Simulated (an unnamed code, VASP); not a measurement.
# MoS2 in VASP and in the unnamed code

```
CELL_PARAMETERS angstrom
-3.18558 0.00000 0.00000
-1.59279 -2.75880 0.00000
-1.59263 -0.91951 14.51046
ATOMIC_POSITIONS crystal
Mo 0.25001 0.25001 0.25000
Mo 0.41669 0.41669 0.75000
S 0.11925 0.11925 0.64232
S 0.61923 0.61923 0.14232
S 0.04747 0.04747 0.85768
S 0.54745 0.54745 0.35768
```

Alike in both runs: task single point; functional PBE; k mesh 10 × 10 × 2; occupations gaussian, width 0.05 eV; no spin polarisation.

|  | VASP | unnamed code |
| --- | --- | --- |
| version | VASP 6.6.1 | unnamed code |
| potentials or method | VASP PAW PBE potentials, release 64 (Mo_sv, S) | scalar-relativistic, plane waves, PAW |
| plane-wave cutoff (eV) | 520 | 420 |
| valence electrons in the cell | 52 | 52 |

|  | VASP | unnamed code | unnamed code less VASP |
| --- | --- | --- | --- |
| gap on the k mesh at the Fermi level (eV) | 1.55 | 1.54 | -0.013 |
| least direct gap on the mesh (eV) | 1.91 | 1.91 | -0.004 |
| pressure (GPa) | -0.1 | 0.0 | +0.11 |
| rms of the force components (eV/Å) | 0.008 | 0.003 | -0.0054 |

Atom by atom the forces differ by 0.006 eV/Å (rms over components). With one functional, cell and mesh, what is left measures potentials, basis and numerics.

Run times:

- unnamed code: 3.7 s of wall time on 2 threads of a virtual AMD Turin (Zen 5), started by `dft run input.yaml --threads 2 --pin off --max-ram 5120MiB --backend cpu --events-out ev --progress --plain --runs-dir out`.

Each run was timed once on a host shared with other jobs, which can slow it. A time includes anything else that the run computed. The unnamed code was a development build.
